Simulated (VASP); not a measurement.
# Li3V3Sb2 (R-3m) in VASP: a series of runs, part 2 of 2

VASP 6.6.1. Earlier steps stand in the parts before.

**3. Relaxation of cell and atoms, PBE**

This run uses another cell than the first one, of 18.15 Å³/atom.

Contents of INCAR:

```
PREC = Accurate ; ENCUT = 750
EDIFF = 1E-7 ; ISMEAR = -1
SIGMA = 0.1 ; LREAL = False
LASPH = True ; NELM = 120
ALGO = Normal ; ISIF = 3
LWAVE = False ; LCHARG = False
GGA = PE ; IBRION = 2
NSW = 100 ; EDIFFG = -0.03
GGA_COMPAT = False ; NELMIN = 4
```

Contents of KPOINTS:

```
regular mesh
0
Gamma
  5 5 5
```

Contents of POSCAR:

```
Li3V3Sb2
1.0
    5.2524010000      0.0000000000      0.0000000000
   -2.6262000000      4.5487160000      0.0000000000
   -2.6262000000      1.5162390000      6.0789290000
V Li Sb
3 3 2
Direct
    0.5000000000      0.5000000000      0.5000000000
    0.0807000000      0.9193000000      0.2421000000
    0.9193000000      0.0807000000      0.7579000000
    0.5000000000      0.0000000000      0.0000000000
    0.0000000000      0.5000000000      0.0000000000
    0.5000000000      0.5000000000      0.0000000000
    0.2423000000      0.7577000000      0.7269000000
    0.7577000000      0.2423000000      0.2731000000
```

Potentials or basis: VASP PAW PBE potentials, release 64 (V_sv, Li_sv, Sb).

On the command line:

```
> cat potpaw_PBE.64/V_sv/POTCAR potpaw_PBE.64/Li_sv/POTCAR potpaw_PBE.64/Sb/POTCAR > POTCAR
> mpirun -np 1 vasp_std > vasp.out
```

OUTCAR:

```text
PREC = Accurate
   ENCUT = 750
   EDIFF = 1E-7
   ISMEAR = -1
   LREAL = False
   LASPH = True
   NELM = 120
   ISIF = 3
   GGA = PE
   IBRION = 2
   NSW = 100
   EDIFFG = -0.03
   NELMIN = 4

 ion  position               nearest neighbor table
   1  0.500  0.500  0.500-   7 3.33   8 3.33   7 3.33   8 3.33   7 3.33   8 3.33
   2  0.081  0.919  0.242-   7 2.95   8 3.04   8 3.04   8 3.04
   3  0.919  0.081  0.758-   8 2.95   7 3.04   7 3.04   7 3.04
   4  0.500  0.000  0.000-   7 2.25   8 2.25
   5  0.000  0.500  0.000-   7 2.25   8 2.25
   6  0.500  0.500  0.000-   7 2.25   8 2.25
   7  0.242  0.758  0.727-   5 2.25   6 2.25   4 2.25   2 2.95   3 3.04   3 3.04   3 3.04   1 3.33
                             1 3.33   1 3.33
   8  0.758  0.242  0.273-   5 2.25   6 2.25   4 2.25   3 2.95   2 3.04   2 3.04   2 3.04   1 3.33
                             1 3.33   1 3.33

  LATTYP: Found a trigonal (rhomboedric) cell.
 ALAT       =     6.7933272071
 COS(alpha) =     0.7011032290

  Lattice vectors:

 A1 = (  -0.0000000000,  -3.0324770000,   6.0789290000)
 A2 = (   2.6262010000,   1.5162390000,   6.0789290000)
 A3 = (  -2.6262000000,   1.5162390000,   6.0789290000)

Analysis of symmetry for initial positions (statically):
=====================================================================
 Subroutine PRICEL returns:
 Original cell was already a primitive cell.

 Routine SETGRP: Setting up the symmetry group for a
 trigonal (rhombohedral) supercell.

 Subroutine GETGRP returns: Found 12 space group operations
 (whereof 12 operations were pure point group operations)
 out of a pool of 12 trial point group operations.

The static configuration has the point symmetry D_3d.

Analysis of symmetry for dynamics (positions and initial velocities):
=====================================================================
 Subroutine PRICEL returns:
 Original cell was already a primitive cell.

 Routine SETGRP: Setting up the symmetry group for a
 trigonal (rhombohedral) supercell.

 Subroutine GETGRP returns: Found 12 space group operations
 (whereof 12 operations were pure point group operations)
 out of a pool of 12 trial point group operations.

The dynamic configuration has the point symmetry D_3d.

 Subroutine INISYM returns: Found 12 space group operations
 (whereof 12 operations are pure point group operations),
 and found     1 'primitive' translations

----------------------------------------------------------------------------------------

                                     Primitive cell

  volume of cell :     145.2358

  direct lattice vectors                    reciprocal lattice vectors
     5.252401000  0.000000000  0.000000000     0.190389119  0.109921108  0.054834204
    -2.626200000  4.548716000  0.000000000     0.000000000  0.219842259 -0.054834233
    -2.626200000  1.516239000  6.078929000     0.000000000  0.000000000  0.164502662

  length of vectors
     5.252401000  5.252403611  6.793326500     0.226577706  0.226577607  0.164502662

  position of ions in fractional coordinates (direct lattice)
     0.500000000  0.500000000  0.500000000
     0.080700000  0.919300000  0.242100000
     0.919300000  0.080700000  0.757900000
     0.500000000  0.000000000  0.000000000
     1.000000000  0.500000000  0.000000000
     0.500000000  0.500000000  0.000000000
     0.242300000  0.757700000  0.726900000
     0.757700000  0.242300000  0.273100000

  ion indices of the primitive-cell ions
[... 41 lines left out ...]
  0.200000  0.200000  0.000000      6.000000
  0.400000  0.200000  0.000000     12.000000
 -0.400000  0.200000 -0.000000     12.000000
[... 11 lines left out ...]
  0.000000  0.000000  0.400000      2.000000
  0.200000 -0.000000  0.400000      6.000000
   k-points           NKPTS =     19   k-points in BZ     NKDIM =     19   number of bands    NBANDS=     34
   number of dos      NEDOS =    301   number of ions     NIONS =      8
   total plane-waves  NPLWV = 147456
   dimension x,y,z NGX =    48 NGY =   48 NGZ =   64
   dimension x,y,z NGXF=    96 NGYF=   96 NGZF=  128
   ions per type =               3   3   2
   NGX,Y,Z   is equivalent  to a cutoff of  15.19, 15.19, 15.66 a.u.
   NGXF,Y,Z  is equivalent  to a cutoff of  30.39, 30.39, 31.32 a.u.
 SYSTEM =  unknown system
   PREC   = accura    normal or accurate (medium, high low for compatibility)
   ISTART =      0    job   : 0-new  1-cont  2-samecut
   ICHARG =      2    charge: 1-file 2-atom 10-const
   ISPIN  =      1    spin polarized calculation?
   LNONCOLLINEAR =      F non collinear calculations
   LSORBIT =      F    spin-orbit coupling
   LASPH  =      T    aspherical Exc in radial PAW
   ENCUT  =  750.0 eV  55.12 Ry    7.42 a.u.  11.73 11.73 15.17*2*pi/ulx,y,z
   NELM   =    120;   NELMIN=  4; NELMDL= -5     # of ELM steps
   EDIFF  = 0.1E-06   stopping-criterion for ELM
   LREAL  =      F    real-space projection
   EDIFFG = -.3E-01   stopping-criterion for IOM
   NSW    =    100    number of steps for IOM
   IBRION =      2    ionic relax: 0-MD 1-quasi-New 2-CG
   NFREE  =      1    steps in history (QN), initial steepest desc. (CG)
   ISIF   =      3    stress and relaxation
   ISYM   =      2    0-nonsym 1-usesym 2-fastsym
   POTIM  = 0.5000    time-step for ionic-motion
   TEBEG  =    0.0;   TEEND  =   0.0 temperature during run
   PSTRESS=    0.0 pullay stress
   NELECT =      58.0000    total number of electrons
   NUPDOWN=      -1.0000    fix difference up-down
   EMIN   =  10.00;   EMAX   =-10.00  energy-range for DOS
   EFERMI =   0.00;   METHOD = LEGACY
   ISMEAR =    -1;   SIGMA  =   0.10  broadening in eV -4-tet -1-fermi 0-gaus
   EFERMI_NEDOS =   21; number of points for ismear=-14 and -15
   IALGO  =     38    algorithm
   IMIX   =      4    mixing-type and parameters
     AMIX     =   0.40;   BMIX     =  1.00
     AMIX_MAG =   1.60;   BMIX_MAG =  1.00
  volume/ion in A,a.u.               =      18.15       122.51
  Fermi-wavevector in a.u.,A,eV,Ry     =   1.205571  2.278199 19.774737  1.453402
  Thomas-Fermi vector in A             =   2.341264
   LORBIT       =      0    0 simple, 1 ext, 2 COOP (PROOUT), +10 PAW based schemes
   GGA     = PE    functional components
   LHFCALC =     F    Hartree Fock is set to
   AEXX    =    0.0000 exact exchange contribution
   IVDW    =     0    specifies the selected vdW correction
   LEPSILON=     F    determine dielectric tensor
   LRPA    =     F    only Hartree local field effects (RPA)
 conjugate gradient relaxation of ions
 non-spin polarized calculation
  energy-cutoff  :      750.00
  volume of cell :      145.24
 maximum number of plane-waves:      6792
   NGX = 23   NGY = 23   NGZ = 31

--------------------------------------- Ionic step        1  -------------------------------------------

 number of electron      57.9999996 magnetization

 Free energy of the ion-electron system (eV)
  ---------------------------------------------------
  ext. energy  EPLUGINS =         0.00000000
  ---------------------------------------------------
  free energy    TOTEN  =       -35.81502334 eV

  energy without entropy =      -35.49744673  energy(sigma->0) =      -35.65623504

------------------------ aborting loop because EDIFF is reached ----------------------------------------

  FORCE on cell =-STRESS in cart. coord.  units (eV):
  Direction    XX          YY          ZZ          XY          YZ          ZX
  --------------------------------------------------------------------------------------
  -------------------------------------------------------------------------------------
  Total       -7.7290581     -7.7290694      2.5096917     -0.0000008      0.0000001      0.0000001
  in kB      -85.2635455    -85.2636693     27.6858067     -0.0000094      0.0000015      0.0000015
  external PRESSURE =     -47.6138027 kB  Pullay stress =       0.0000000 kB
[... 107 lines left out ...]
  FREE ENERGIE OF THE ION-ELECTRON SYSTEM (eV)
  ---------------------------------------------------
  free  energy   TOTEN  =       -38.8373811561 eV

  energy  without entropy=      -38.5478831693  energy(sigma->0) =      -38.69263216

[... ionic steps 4 to 15 ...]

--------------------------------------- Ionic step       16  -------------------------------------------

 number of electron      57.9999992 magnetization

------------------------ aborting loop because EDIFF is reached ----------------------------------------
[... 79 lines left out ...]
--------------------------------------- Ionic step       18  -------------------------------------------

 number of electron      57.9999992 magnetization

 Free energy of the ion-electron system (eV)
  ---------------------------------------------------
  ext. energy  EPLUGINS =         0.00000000
  ---------------------------------------------------
  free energy    TOTEN  =       -39.00157879 eV

  energy without entropy =      -38.73428108  energy(sigma->0) =      -38.86792993

 E-fermi :   7.6912     XC(G=0): -10.8050

 val. band max:        7.6765767811   @ k =   0.2000  -0.4000   0.2000
 cond. band min:       7.7040716529   @ k =  -0.4000   0.2000  -0.0000
 fundamental gap:      0.0274948719
 Fermi energy:         7.6912266401

 k-point     1 :       0.0000    0.0000    0.0000
  band No.  band energies     occupation
      1     -56.6872      2.00000
      2     -56.3999      2.00000
      3     -56.3595      2.00000
      4     -37.6712      2.00000
      5     -37.5634      2.00000
      6     -37.5634      2.00000
[... 727 lines left out ...]
  FREE ENERGIE OF THE ION-ELECTRON SYSTEM (eV)
  ---------------------------------------------------
  free  energy   TOTEN  =       -39.0015787897 eV

  energy  without entropy=      -38.7342810786  energy(sigma->0) =      -38.86792993

 reached required accuracy - stopping structural energy minimisation
```

It took 60 min on 1 thread of Oxide Virtual Turin-like, shared host; peak memory 0.48 GiB.

Results:

| Property | Result |
| --- | --- |
| Free energy | -39.0016 eV |
| Relaxed volume | 15.60 Å³/atom |
| Relaxed cell | a = 4.849 Å, b = 4.849 Å, c = 6.739 Å, α = 68.91°, β = 111.09°, γ = 120.00° |
| Space group after relaxing (to 0.1 Å) | R-3m (No. 166) |
| Energy gained by relaxing | 398.3 meV/atom |
| Ionic steps | 18 |
| Pressure after relaxing | 0.0 GPa |
| Largest force after relaxing | 0.028 eV/Å |
| Band gap on the k mesh | zero (bands 29 and 30 overlap by 0.60 eV) |

Forces in eV/Å, atoms in the order of the input:
```
V    0.000  0.000  0.000
V    0.000  0.000 -0.028
V    0.000  0.000  0.028
Li   0.000  0.000  0.000
Li   0.000  0.000  0.000
Li   0.000  0.000  0.000
Sb   0.000  0.000 -0.013
Sb   0.000  0.000  0.013
```

Step by step:
| step | energy change (eV) | largest force (eV/Å) | pressure (GPa) | volume (Å³) |
| --- | --- | --- | --- | --- |
| 1 | 0.0000 | 5.3351 | -4.76 | 145.24 |
| 2 | -2.5737 | 1.8822 | -3.92 | 134.01 |
| 3 | -3.0224 | 0.6936 | -0.84 | 128.16 |
| 4 | -3.0266 | 0.7854 | -0.37 | 127.55 |
| 5 | -3.1086 | 0.2554 | -0.40 | 126.28 |
| 6 | -3.1095 | 0.2033 | -0.37 | 126.12 |
| 7 | -3.1197 | 0.2212 | 0.11 | 125.26 |
| 8 | -3.1349 | 0.2497 | 1.67 | 122.71 |
| 9 | -3.1390 | 0.2390 | 1.62 | 122.73 |
| 10 | -3.1504 | 0.2048 | 1.51 | 122.78 |
| 11 | -3.1684 | 0.1212 | 1.35 | 122.86 |
| 12 | -3.1768 | 0.1200 | 1.29 | 123.01 |
| 13 | -3.1789 | 0.0677 | 1.27 | 122.97 |
| 14 | -3.1847 | 0.0582 | 0.57 | 123.96 |
| 15 | -3.1862 | 0.0514 | 0.03 | 124.77 |
| 16 | -3.1862 | 0.0512 | 0.01 | 124.81 |
| 17 | -3.1864 | 0.0346 | 0.02 | 124.81 |
| 18 | -3.1866 | 0.0282 | 0.03 | 124.81 |

Final structure:
```xyz
8
Lattice="4.8489 0.0000 0.0000 -2.4245 4.1993 0.0000 -2.4245 1.3998 6.1295" Properties=species:S:1:pos:R:3 pbc="T T T"
V     0.0000    2.7995    3.0647
V    -2.4245    4.1993    1.2964
V     2.4245    1.3998    4.8331
Li    2.4245    0.0000    0.0000
Li   -1.2122    2.0997    0.0000
Li    1.2122    2.0997    0.0000
Sb   -2.4245    4.1993    3.9927
Sb    2.4245    1.3998    2.1368
```

Caveat: spin-orbit coupling is left out, which moves the levels of the heavy elements.

The gap in the log of VASP goes by the Fermi energy; the results here count the filled bands.